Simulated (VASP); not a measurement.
# NiO: single point with PBEsol+U

Crystal: NiO.

```xyz
2
Lattice="0.0000 2.0913 2.0913 2.0913 0.0000 2.0913 2.0913 2.0913 0.0000" Properties=species:S:1:pos:R:3 pbc="T T T"
Ni    0.0000    0.0000    0.0000
O     2.0913    2.0913    2.0913
```

```json
{"Program": "VASP 6.6.1", "Task": "single point", "Functional": "PBEsol", "Potentials or basis": "VASP PAW PBE potentials, release 64 (Ni, O)", "Cutoff": "600 eV", "k mesh": "8 × 8 × 8", "Occupations": "gaussian, width 0.05 eV", "Spin": "collinear spin, ferromagnetic start", "Starting moments": "[1.81, 0.32] μB", "Hubbard terms": "Ni d U = 3.0 eV, J = 0.7 eV", "Dipole correction": "no", "LDAUTYPE": "1", "Hund's J": "0.7", "Further INCAR settings": "ALGO = Normal; EDIFF = 1e-06; NBANDS = 19"}
```

The pressure is -4.4 GPa. The band gap on the k mesh is 0.65 eV (least direct gap 1.62 eV) and the net moment is 2.00 μB per cell. The site moments are Ni +1.70; O +0.26 μB and the valence electrons inside the program's atomic spheres are Ni 8.97; O 4.98.

Levels at points of the mesh, in eV from the valence-band top:
Spin up:
| k point | band 5 | band 6 | band 7 | band 8 | band 9 | band 10 | band 11 | band 12 | band 13 | band 14 |
| --- | --- | --- | --- | --- | --- | --- | --- | --- | --- | --- |
| (0.00, 0.00, 0.00) | -3.38 | -3.38 | -2.26 | -2.26 | -2.26 | 1.94 | 18.08 | 18.60 | 18.60 | 18.60 |
| (0.50, 0.00, 0.00) | -2.80 | -2.80 | -1.99 | 0.00 | 0.00 | 5.92 | 10.38 | 14.23 | 14.23 | 21.08 |
| (0.50, 0.50, 0.00) | -3.66 | -3.62 | -3.62 | -2.44 | -2.44 | 6.35 | 11.03 | 11.95 | 16.91 | 16.91 |
Spin down:
| k point | band 5 | band 6 | band 7 | band 8 | band 9 | band 10 |
| --- | --- | --- | --- | --- | --- | --- |
| (0.00, 0.00, 0.00) | -1.74 | -1.74 | -1.74 | 0.65 | 0.65 | 2.33 |
| (0.50, 0.00, 0.00) | -1.65 | -1.65 | -1.27 | 3.31 | 3.31 | 6.12 |
| (0.50, 0.50, 0.00) | -3.14 | -1.70 | -1.70 | 1.08 | 1.60 | 6.91 |

Eigenvalues of the final occupation matrices:
| site | spin | trace | eigenvalues |
| --- | --- | --- | --- |
| site 1 d | 1 | 4.95 | 0.97 0.97 0.97 1.02 1.02 |
| site 1 d | 2 | 3.28 | 0.19 0.19 0.97 0.97 0.97 |

Run time: 21 s on 1 thread of Intel(R) Xeon(R) Processor (Emerald Rapids) (shared host), peak memory 0.16 GiB.

Caveat: the cell stands under tension; the PAW data sets were made with another functional, which shifts forces and pressure a little; a cell with one magnetic atom can't hold antiferromagnetic order, which such compounds often take. A k mesh can miss the band edges.
